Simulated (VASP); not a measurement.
Set up this calculation in VASP 6.6.1, as the native input.

```
Task                   : single point
Functional             : PBE
Potentials or basis    : VASP PAW PBE potentials, release 64 (Nb_sv, Si)
Cutoff                 : 500 eV
k mesh                 : 6 × 6 × 6
Occupations            : gaussian, width 0.1 eV
Spin                   : no spin polarisation
Dipole correction      : no
Further INCAR settings : ALGO = Normal; EDIFF = 1e-06; NBANDS = 16
```

The structure of NbSi lies in POSCAR:

```
NbSi
1.0
    0.0000000000      2.5800985658      2.5800985658
    2.5800985658      0.0000000000      2.5800985658
    2.5800985658      2.5800985658      0.0000000000
Nb Si
1 1
Direct
    0.0000000000      0.0000000000      0.0000000000
    0.7500000000      0.7500000000      0.7500000000
```

One way to write it, as run:

INCAR

```
SYSTEM = NbSi
PREC = Accurate
ENCUT = 500
EDIFF = 1E-6
ISMEAR = 0
SIGMA = 0.1
LREAL = .False.
LASPH = .True.
NELM = 120
ALGO = Normal
ISIF = 2
LWAVE = .False.
LCHARG = .False.
GGA = PE
NBANDS = 16
GGA_COMPAT = .False.
```

KPOINTS

```
Automatic mesh
0
Gamma
  6 6 6
  0 0 0
```

Potentials or basis: VASP PAW PBE potentials, release 64 (Nb_sv, Si).

Launch:

```sh
$ cat potpaw_PBE.64/Nb_sv/POTCAR potpaw_PBE.64/Si/POTCAR > POTCAR
$ mpirun -np 1 vasp_std > vasp.out
```

Results of the run:

The pressure is 48.7 GPa. The band gap on the k mesh is zero (an odd number of electrons rules out a gap without spin polarisation).

Caveat: the cell stands under pressure; an odd number of electrons without spin polarisation forces a metal; a magnetic or distorted state may lie lower.

Wall time 13 s on 1 thread of Intel Xeon 8481C, with other jobs on the host, peak memory 0.15 GiB.
